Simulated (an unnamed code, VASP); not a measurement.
## AlCu3 in VASP and in the unnamed code

```
Cu Al
1.0
     3.68524    0.00000    0.00000
     0.00000    3.68524    0.00000
     0.00000    0.00000    3.68524
Cu Al
3 1
Direct
  0.00000 0.50000 0.50000
  0.50000 0.00000 0.50000
  0.50000 0.50000 0.00000
  0.00000 0.00000 0.00000
```

Change from the starting cell: volume scaled by 1.04.

Alike in both runs: task single point; functional PBEsol; k mesh 7 × 7 × 7; occupations fermi-dirac, width 0.05 eV; no spin polarisation.

|  | VASP | unnamed code |
| --- | --- | --- |
| version | VASP 6.6.1 | unnamed code |
| potentials or method | VASP PAW PBE potentials, release 64 (Cu, Al), cutoff 520 eV | all-electron LAPW, scalar-relativistic |

The unnamed code gave:

| Quantity | Value |
| --- | --- |
| gap on the k mesh at the Fermi level (eV) | none |
| pressure (GPa) | -6.1 |

Q: What did VASP give for the same quantities?

A: gap on the k mesh at the Fermi level (eV): none; pressure (GPa): -5.6.

VASP's potentials were made for PBE, not for PBEsol. A gap of «none» marks a metal or a gap that the smearing closes. The unnamed code ran all-electron here, and VASP with PAW potentials.

Run times:

|  | VASP | unnamed code |
| --- | --- | --- |
| wall time | not given | 7.9 s |
| run on | 1 core | 2 threads |
| processor | Intel Xeon 8259CL | Arm Neoverse V2 |
| launch command | `mpirun -np 1 vasp_std > vasp.out` | `dft run input.yaml --threads 2 --pin off --max-ram 8192MiB --backend cpu --events-out ev --progress --plain --runs-dir out` |

Each run was timed once on a shared host, so it is rough. A time includes anything else that the run computed. The unnamed code was a development build. These times show the scale of the cost.
